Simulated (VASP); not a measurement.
Input of a VASP 6.6.1 run:

File INCAR:

```
SYSTEM = B
PREC = Accurate
ENCUT = 500
EDIFF = 1E-6
ISMEAR = -1
SIGMA = 0.1
LREAL = .False.
LASPH = .True.
NELM = 120
ALGO = Normal
ISIF = 2
LWAVE = .False.
LCHARG = .False.
GGA = PS
NBANDS = 10
GGA_COMPAT = .False.
```

KPOINTS

```
Automatic mesh
0
Gamma
  23 23 5
  0 0 0
```

The input POSCAR:

```
B
1.0
    1.7542716879      0.0000000000      0.0000000000
   -0.8771358439      1.5192438468      0.0000000000
    0.0000000000      0.0000000000      7.3548212586
B
2
Direct
    0.3333333333      0.6666666667      0.2500000000
    0.6666666667      0.3333333333      0.7500000000
```

Potentials or basis: VASP PAW PBE potentials, release 64 (B).

The run is started by

```bash
$ cat potpaw_PBE.64/B/POTCAR > POTCAR
$ mpirun -np 1 vasp_std > vasp.out
```

Question: Predict the band gap on the k mesh.

Answer: Zero (bands 3 and 4 overlap by 9.84 eV).

Question: Estimate the pressure.

Answer: -13.5 GPa.

Stress tensor (GPa, compression positive):
```
-19.68   0.00   0.00
  0.00 -19.68   0.00
  0.00   0.00  -0.99
```

Caveat: the stress differs along the axes, from -20 to -1 GPa; the PAW data sets were made with another functional, which shifts forces and pressure a little; this functional lacks dispersion, which binds layers or chains, so the pressure and a relaxed spacing across them are unreliable.

Run time: the PBEsol single point behind this (2 atoms in its input) took 17 s of wall time on one MPI rank of Intel Xeon 8259CL. The host was shared with other jobs, which can slow a run.
